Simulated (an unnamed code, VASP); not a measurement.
## Ca: VASP beside the unnamed code

```xyz
2
Lattice="0.0000 4.2114 4.2114 4.2114 0.0000 4.2114 4.2114 4.2114 0.0000" Properties=species:S:1:pos:R:3 pbc="T T T"
Ca   -1.0528   -1.0528   -1.0528
Ca    1.0528    1.0528    1.0528
```

Change from the starting cell: volume scaled by 1, PAW files.

Alike in both runs: task single point; functional PBEsol; k mesh 9 × 9 × 9; occupations fermi-dirac, width 0.05 eV; no spin polarisation.

|  | VASP | unnamed code |
| --- | --- | --- |
| version | VASP 6.6.1 | unnamed code |
| potentials or method | VASP PAW PBE potentials, release 64 (Ca_sv) | PAW with the unnamed code's default frozen-core files, scalar-relativistic |
| plane-wave cutoff (eV) | 520 | 420 |
| valence electrons in the cell | 20 | 20 |

|  | VASP | unnamed code | unnamed code less VASP |
| --- | --- | --- | --- |
| pressure (GPa) | 0.0 | 0.0 | +0.01 |

VASP's potentials were made for PBE, not for PBEsol. With one functional, cell and mesh, what is left measures potentials, basis and numerics.

How long it took:

- unnamed code: 8 s of wall time on 1 thread of an Arm Neoverse V1, started by `dft run input.yaml --threads 1 --pin off --max-ram 2048MiB --backend cpu --events-out ev --progress --plain --runs-dir out`.

Each time is that of a single run on a host shared with other jobs, which can slow it. A run may also have computed things that aren't shown. The unnamed code was a development build.
